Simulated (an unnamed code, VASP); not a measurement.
## Two plane-wave programs on BaB4

```xyz
5
Lattice="0.0000 3.7717 0.0000 3.7717 0.0000 0.0000 1.8859 1.8859 -4.4706" Properties=species:S:1:pos:R:3 pbc="T T T"
B     1.8859    3.7717   -2.2353
B     3.7717    1.8859   -2.2353
B     1.8859    1.8859   -1.0998
B     3.7717    3.7717   -3.3709
Ba    0.0000    0.0000    0.0000
```

Alike in both runs: task single point; functional r2SCAN; k mesh 5 × 5 × 5; no spin polarisation.

```csv
,VASP,unnamed code
version,VASP 6.6.1,unnamed code
potentials or method,"VASP PAW PBE potentials, release 64 (B, Ba_sv), cutoff 550 eV",PAW plane waves
occupations,"methfessel-paxton of order 1, width 0.0383 eV","cold, width 0.0383 eV"
valence electrons in the cell,22,22
```

|  | VASP | unnamed code | unnamed code less VASP |
| --- | --- | --- | --- |
| gap on the k mesh at the Fermi level (eV) | none | none | - |
| pressure (GPa) | -8.1 | -9.9 | -1.82 |
| traceless stress, the component that is largest in VASP (GPa) | -1.91 | -2.14 | -0.226 |
| rms of the force components (eV/Å) | 0.640 | 0.624 | -0.0159 |

VASP's potentials were made for PBE, not for r2SCAN. Atom by atom the forces differ by 0.016 eV/Å (rms over components). A gap of «none» marks a metal or a gap that the smearing closes.

The k mesh is coarse, so the values compare programs but aren't converged. Spin-orbit coupling is off throughout.

Time and hardware:

- unnamed code: 5.8 s of wall time on 1 thread of an Arm Neoverse V1, started by `dft run input.yaml --threads 1 --pin off --max-ram 2560MiB --backend cpu --events-out ev --progress --plain --runs-dir out`.

Each time is that of a single run on a shared host, so it is rough. A time includes anything else that the run computed. The unnamed code was a development build.
